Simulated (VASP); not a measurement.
Input of a VASP 6.6.1 run:

File INCAR:

```
PREC = Accurate
ENCUT = 690
EDIFF = 1E-6
ISMEAR = 0
SIGMA = 0.011
LREAL = False
LASPH = True
NELM = 200
ALGO = Normal
ISIF = 2
LWAVE = False
LCHARG = True
ISPIN = 2
MAGMOM = 3
LORBIT = 11
LMAXMIX = 4
GGA = PE
LELF = True
LVHAR = True
NBANDS = 18
GGA_COMPAT = False
```

The input KPOINTS:

```
regular mesh
0
Gamma
  13 13 13
```

Contents of POSCAR:

```
Fe
1.0
    0.0000000000      1.9417396906      1.9651051623
    1.4984397099      0.0000000000      1.9651051623
    1.4984397099      1.9417396906      0.0000000000
Fe
1
Direct
    0.0000000000      0.0000000000      0.0000000000
```

Potentials or basis: VASP PAW PBE potentials, release 64 (Fe_sv).

Run with:

```sh
$ cat potpaw_PBE.64/Fe_sv/POTCAR > POTCAR
$ mpirun -np 1 vasp_std > vasp.out
```

**Question.** What does it give for the site moments?

**Answer.** Fe +2.18 μB.

**Question.** Predict the pressure.

**Answer.** -2.9 GPa.

**Question.** Estimate the net moment.

**Answer.** 2.17 μB per cell.

Stress tensor (GPa, compression positive):
```
-8.43  0.00  0.00
 0.00  0.19  0.00
 0.00  0.00 -0.59
```

Caveat: the stress differs along the axes, from -8 to 0 GPa.

Run time: the PBE single point behind this took 5.6 min on one MPI rank of AMD EPYC 7R43 (Zen 3). The host was shared, so the time is rough.
